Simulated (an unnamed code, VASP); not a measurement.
**Two plane-wave programs on Ti3Pt**

```
CELL_PARAMETERS angstrom
4.95675 0.00000 0.00000
0.00000 4.95675 0.00000
0.00000 0.00000 4.95675
ATOMIC_POSITIONS crystal
Ti 0.25000 0.00000 0.50000
Ti 0.50000 0.75000 0.00000
Ti 0.75000 0.00000 0.50000
Ti 0.50000 0.25000 0.00000
Ti 0.00000 0.50000 0.75000
Ti 0.00000 0.50000 0.25000
Pt 0.00000 0.00000 0.00000
Pt 0.50000 0.50000 0.50000
```

Alike in both runs: functional r2SCAN; k mesh 7 × 7 × 7; occupations fermi-dirac, width 0.1 eV; no spin polarisation.

The unnamed code relaxed the structure, and its values are those at the end. VASP's run is a single point on that final structure, the one shown.

```csv
,VASP,unnamed code
version,VASP 6.6.1,unnamed code
potentials or method,"VASP PAW PBE potentials, release 64 (Ti_sv, Pt)",PAW plane waves
plane-wave cutoff (eV),520,500
valence electrons in the cell,92,108
```

The unnamed code gave:

```
pressure (GPa) : 7.4
```

Q: Estimate VASP's values.

A: Pressure (GPa): 8.0.

VASP's potentials were made for PBE, not for r2SCAN. VASP's potentials hold 92 valence electrons a cell and the unnamed code's 108, so a difference there can come from the potentials and not from the codes. The unnamed code's warnings: stress scf threshold loose.

Spin-orbit coupling is off throughout.

Time and hardware:

|  | unnamed code | VASP |
| --- | --- | --- |
| wall time | 38 s | not given |
| run on | 2 threads | 1 core |
| processor | Arm Neoverse V2 | Intel Xeon 8259CL |
| launch command | `dft run input.yaml --threads 2 --pin off --max-ram 5632MiB --backend cpu --events-out ev --progress --plain --runs-dir out` | `mpirun -np 1 vasp_std > vasp.out` |

Each run was timed once on a host shared with other jobs, which can slow it. The unnamed code's time covers its whole relaxation. The unnamed code was a development build.
